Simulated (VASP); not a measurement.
# Cs3N (P-6m2) in VASP: single point with PBE

Aim: the single point of Cs3N with PBE.

Everything below comes from runs of VASP 6.6.1. Logs are shortened: lines on timing, memory, paths and dates and some standing lists are left out, and cuts for length are marked.

## (1) The cell of the first run

It takes space group P-6m2 (No. 187, hexagonal). Conventional cell: a = 4.476 Å, b = 4.476 Å, c = 11.987 Å, α = 90.00°, β = 90.00°, γ = 120.00°. Within 6.0 Å of Cs (site symmetry -6m2) lie 12 Cs at 4.48 to 4.99 Å and 2 N at 5.99 Å. Within 4.1 Å of Cs (site symmetry 3m) lie 3 N at 3.10 Å and 1 Cs at 3.44 Å. Within 4.1 Å of N (site symmetry -6m2) lie 6 Cs at 3.10 Å.

The cell was generated, and may not be a known phase.

## (2) Single point, PBE

INCAR

```
SYSTEM = Cs3N
  PREC = Accurate
  ENCUT = 600
  EDIFF = 1E-6
  ISMEAR = 0
  SIGMA = 0.15
  LREAL = .FALSE.
  LASPH = .TRUE.
  NELM = 120
  ALGO = Normal
  ISIF = 2
  LWAVE = .FALSE.
  LCHARG = .FALSE.
  GGA = PE
  NBANDS = 24
  GGA_COMPAT = .FALSE.
```

KPOINTS

```
Automatic mesh
0
G
  4 4 1
  0 0 0
```

POSCAR

```
Cs3N
1.0
    4.4755881615      0.0000000000      0.0000000000
   -2.2377940808      3.8759730447      0.0000000000
    0.0000000000      0.0000000000     11.9871867729
Cs N
3 1
Direct
    0.0000000000      0.0000000000      0.5000000000
    0.6666666667      0.3333333333      0.1435035338
    0.6666666667      0.3333333333      0.8564964662
    0.0000000000      0.0000000000      0.0000000000
```

Potentials or basis: VASP PAW PBE potentials, release 64 (Cs_sv, N).

The run is started by

```bash
$ cat potpaw_PBE.64/Cs_sv/POTCAR potpaw_PBE.64/N/POTCAR > POTCAR
$ mpirun -np 1 vasp_std > vasp.out
```

OUTCAR:

```text
SYSTEM = Cs3N
   PREC = Accurate
   ENCUT = 600
   EDIFF = 1E-6
   ISMEAR = 0
   LREAL = .FALSE.
   LASPH = .TRUE.
   NELM = 120
   ISIF = 2
   GGA = PE

 ion  position               nearest neighbor table
   1  0.000  0.000  0.500-
   2  0.667  0.333  0.144-
   3  0.667  0.333  0.856-
   4  0.000  0.000  0.000-

  LATTYP: Found a hexagonal cell.
 ALAT       =     4.4755881615
 C/A-ratio  =     2.6783489321

  Lattice vectors:

 A1 = (   4.4755881615,   0.0000000000,   0.0000000000)
 A2 = (  -2.2377940808,   3.8759730447,   0.0000000000)
 A3 = (   0.0000000000,   0.0000000000,  11.9871867729)

Analysis of symmetry for initial positions (statically):
=====================================================================
 Subroutine PRICEL returns:
 Original cell was already a primitive cell.

 Routine SETGRP: Setting up the symmetry group for a
 hexagonal supercell.

 Subroutine GETGRP returns: Found 12 space group operations
 (whereof 12 operations were pure point group operations)
 out of a pool of 24 trial point group operations.

The static configuration has the point symmetry D_3h.

Analysis of symmetry for dynamics (positions and initial velocities):
=====================================================================
 Subroutine PRICEL returns:
 Original cell was already a primitive cell.

 Routine SETGRP: Setting up the symmetry group for a
 hexagonal supercell.

 Subroutine GETGRP returns: Found 12 space group operations
 (whereof 12 operations were pure point group operations)
 out of a pool of 24 trial point group operations.

The dynamic configuration has the point symmetry D_3h.

 Subroutine INISYM returns: Found 12 space group operations
 (whereof 12 operations are pure point group operations),
 and found     1 'primitive' translations

----------------------------------------------------------------------------------------

                                     Primitive cell

  volume of cell :     207.9448

  direct lattice vectors                    reciprocal lattice vectors
     4.475588162  0.000000000  0.000000000     0.223434321  0.128999865  0.000000000
    -2.237794081  3.875973045  0.000000000     0.000000000  0.257999730  0.000000000
     0.000000000  0.000000000 11.987186773     0.000000000  0.000000000  0.083422409

  length of vectors
     4.475588162  4.475588161 11.987186773     0.257999730  0.257999730  0.083422409
[... 62 lines left out ...]
   ENCUT  =  600.0 eV  44.10 Ry    6.64 a.u.   8.94  8.94 23.94*2*pi/ulx,y,z
   NELM   =    120;   NELMIN=  2; NELMDL= -5     # of ELM steps
   EDIFF  = 0.1E-05   stopping-criterion for ELM
   LREAL  =      F    real-space projection
   EDIFFG = 0.1E-04   stopping-criterion for IOM
   NSW    =      0    number of steps for IOM
   IBRION =     -1    ionic relax: 0-MD 1-quasi-New 2-CG
   NFREE  =      0    steps in history (QN), initial steepest desc. (CG)
   ISIF   =      2    stress and relaxation
   ISYM   =      2    0-nonsym 1-usesym 2-fastsym
   POTIM  = 0.5000    time-step for ionic-motion
   TEBEG  =    0.0;   TEEND  =   0.0 temperature during run
   PSTRESS=    0.0 pullay stress
   NELECT =      32.0000    total number of electrons
   NUPDOWN=      -1.0000    fix difference up-down
   EMIN   =  10.00;   EMAX   =-10.00  energy-range for DOS
   EFERMI =   0.00;   METHOD = LEGACY
   ISMEAR =     0;   SIGMA  =   0.15  broadening in eV -4-tet -1-fermi 0-gaus
   EFERMI_NEDOS =   21; number of points for ismear=-14 and -15
   IALGO  =     38    algorithm
   IMIX   =      4    mixing-type and parameters
     AMIX     =   0.40;   BMIX     =  1.00
     AMIX_MAG =   1.60;   BMIX_MAG =  1.00
  volume/ion in A,a.u.               =      51.99       350.82
  Fermi-wavevector in a.u.,A,eV,Ry     =   0.877288  1.657834 10.471506  0.769634
  Thomas-Fermi vector in A             =   1.997216
   LORBIT       =      0    0 simple, 1 ext, 2 COOP (PROOUT), +10 PAW based schemes
   GGA     = PE    functional components
   LHFCALC =     F    Hartree Fock is set to
   AEXX    =    0.0000 exact exchange contribution
   IVDW    =     0    specifies the selected vdW correction
   LEPSILON=     F    determine dielectric tensor
   LRPA    =     F    only Hartree local field effects (RPA)
 non-spin polarized calculation
 Gauss-broadening in eV      SIGMA  =   0.15
  energy-cutoff  :      600.00
  volume of cell :      207.94
 maximum number of plane-waves:      6971
 NGX is ok and might be reduce to    36

 number of electron      32.0000001 magnetization

 Free energy of the ion-electron system (eV)
  ---------------------------------------------------
  ext. energy  EPLUGINS =         0.00000000
  ---------------------------------------------------
  free energy    TOTEN  =        -8.07078813 eV

  energy without entropy =       -7.94234079  energy(sigma->0) =       -8.00656446

 E-fermi :   1.4519     XC(G=0):  -6.9836

 val. band max:        1.4365842152   @ k =   0.5000  -0.0000   0.0000
 cond. band min:       1.5567788156   @ k =   0.5000  -0.0000   0.0000
 fundamental gap:      0.1201946003
 Fermi energy:         1.4518609846

 k-point     1 :       0.0000    0.0000    0.0000
  band No.  band energies     occupation
      1     -22.6027      2.00000
      2     -20.6592      2.00000
      3     -20.4644      2.00000
      4      -9.9039      2.00000
      5      -9.4940      2.00000
      6      -9.1202      2.00000
[... 97 lines left out ...]
     23       4.6971      0.00000
     24       5.5003      0.00000

------------------------ aborting loop because EDIFF is reached ----------------------------------------

  FORCE on cell =-STRESS in cart. coord.  units (eV):
  Direction    XX          YY          ZZ          XY          YZ          ZX
  --------------------------------------------------------------------------------------
  -------------------------------------------------------------------------------------
  Total        0.3062826      0.3062826      0.4400224     -0.0000000      0.0000000     -0.0000000
  in kB        2.3598524      2.3598524      3.3902933     -0.0000000      0.0000000     -0.0000000
  external PRESSURE =       2.7033327 kB  Pullay stress =       0.0000000 kB

 VOLUME and BASIS-vectors are now :
 -----------------------------------------------------------------------------
  energy-cutoff  :      600.00
  volume of cell :      207.94
      direct lattice vectors                 reciprocal lattice vectors
     4.475588162  0.000000000  0.000000000     0.223434321  0.128999865  0.000000000
    -2.237794081  3.875973045  0.000000000     0.000000000  0.257999730  0.000000000
     0.000000000  0.000000000 11.987186773     0.000000000  0.000000000  0.083422409

 POSITION                                       TOTAL-FORCE (eV/Angst)
 -----------------------------------------------------------------------------------
      0.00000      0.00000      5.99359        -0.000000     -0.000000      0.000000
      2.23779      1.29199      1.72020        -0.000000      0.000000     -0.031742
      2.23779      1.29199     10.26698        -0.000000      0.000000      0.031742
      0.00000      0.00000      0.00000         0.000000     -0.000000      0.000000
 -----------------------------------------------------------------------------------
    total drift:                               -0.000000      0.000000      0.000000

  FREE ENERGIE OF THE ION-ELECTRON SYSTEM (eV)
  ---------------------------------------------------
  free  energy   TOTEN  =        -8.0707881257 eV

  energy  without entropy=       -7.9423407930  energy(sigma->0) =       -8.00656446
```

OSZICAR:

```text
N       E                     dE             d eps       ncg     rms          rms(c)
DAV:   1     0.239413544346E+03    0.23941E+03   -0.12866E+04   192   0.120E+03
DAV:   2     0.984188613055E+01   -0.22957E+03   -0.21722E+03   272   0.204E+02
DAV:   3    -0.176008978732E+02   -0.27443E+02   -0.27290E+02   248   0.774E+01
[... 19 lines left out ...]
DAV:  23    -0.807106315894E+01    0.67332E-03   -0.93882E-04   264   0.113E-01    0.159E-01
DAV:  24    -0.807085110400E+01    0.21205E-03   -0.18150E-03   256   0.136E-01    0.619E-02
DAV:  25    -0.807079436332E+01    0.56741E-04   -0.77673E-05   256   0.348E-02    0.150E-02
DAV:  26    -0.807078844600E+01    0.59173E-05   -0.13043E-05   264   0.114E-02    0.127E-02
DAV:  27    -0.807078812574E+01    0.32027E-06   -0.67300E-06   256   0.947E-03
   1 F= -.80707881E+01 E0= -.80065645E+01  d E =-.128447E+00
```

stdout:

```text
POSCAR found type information on POSCAR CsN
 POSCAR found :  2 types and       4 ions
 scaLAPACK will be used
 LDA part: xc-table for (Slater+PW92), standard interpolation
 POSCAR, INCAR and KPOINTS ok, starting setup
 FFT: planning ... GRIDC
 FFT: planning ... GRID_SOFT
 FFT: planning ... GRID
 WAVECAR not read
 entering main loop
```

It took 74 s on 1 thread of Intel Xeon 8259CL, shared host; peak memory 0.34 GiB.

Results:

| Property | Result |
| --- | --- |
| Free energy | -8.0708 eV |
| Pressure | 0.3 GPa |
| Largest force | 0.032 eV/Å |
| Band gap on the k mesh | zero (bands 16 and 17 overlap by 0.09 eV) |

Forces on the atoms (eV/Å):
```
Cs   0.000  0.000  0.000
Cs   0.000  0.000 -0.032
Cs   0.000  0.000  0.032
N    0.000  0.000  0.000
```

Levels at points of the mesh, in eV from the Fermi level:
```
           k point  band 14  band 15  band 16  band 17  band 18  band 19
(0.00, 0.00, 0.00)    -1.61    -0.70    -0.11    -0.11     0.76     0.93
(0.50, 0.00, 0.00)    -0.43    -0.20    -0.02     0.10     0.61     1.45
```

Caveat: the k points lie up to 0.52 Å⁻¹ apart; semilocal functionals underestimate gaps, and a narrow one can read as zero; spin-orbit coupling is left out, which moves the levels of the heavy elements.

The gap in the log of VASP goes by the Fermi energy; the results here count the filled bands.